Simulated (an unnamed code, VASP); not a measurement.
One calculation of As3P, two programs

```xyz
8
Lattice="7.8349 0.0000 0.0000 -3.9174 6.7852 0.0000 0.0000 0.0000 4.4788" Properties=species:S:1:pos:R:3 pbc="T T T"
P     0.0000    4.5235    1.1197
P     3.9174    2.2617    3.3591
As    3.9174    3.6694    1.1197
As   -1.2190    5.2273    3.3591
As    2.6984    1.5579    1.1197
As    0.0000    3.1158    3.3591
As    5.1365    1.5579    1.1197
As    1.2190    5.2273    3.3591
```

Alike in both runs: functional PBE; k mesh 9 × 9 × 8; occupations gaussian, width 0.1 eV; no spin polarisation.

The unnamed code relaxed the structure, and its values are those at the end. VASP's run is a single point on that final structure, the one shown.

|  | VASP | unnamed code |
| --- | --- | --- |
| version | VASP 6.6.1 | unnamed code |
| potentials or method | VASP PAW PBE potentials, release 64 (P, As) | scalar-relativistic, plane waves, PAW |
| plane-wave cutoff (eV) | 520 | 420 |
| valence electrons in the cell | 40 | 100 |

```tsv
	VASP	unnamed code	unnamed code less VASP
gap on the k mesh at the Fermi level (eV)	none	none	-
pressure (GPa)	0.2	0.0	-0.19
rms of the force components (eV/Å)	0.044	0.002	-0.0416
```

A gap of «none» marks a metal or a gap that the smearing closes. VASP's potentials hold 40 valence electrons a cell and the unnamed code's 100, so a difference there can come from the potentials and not from the codes.
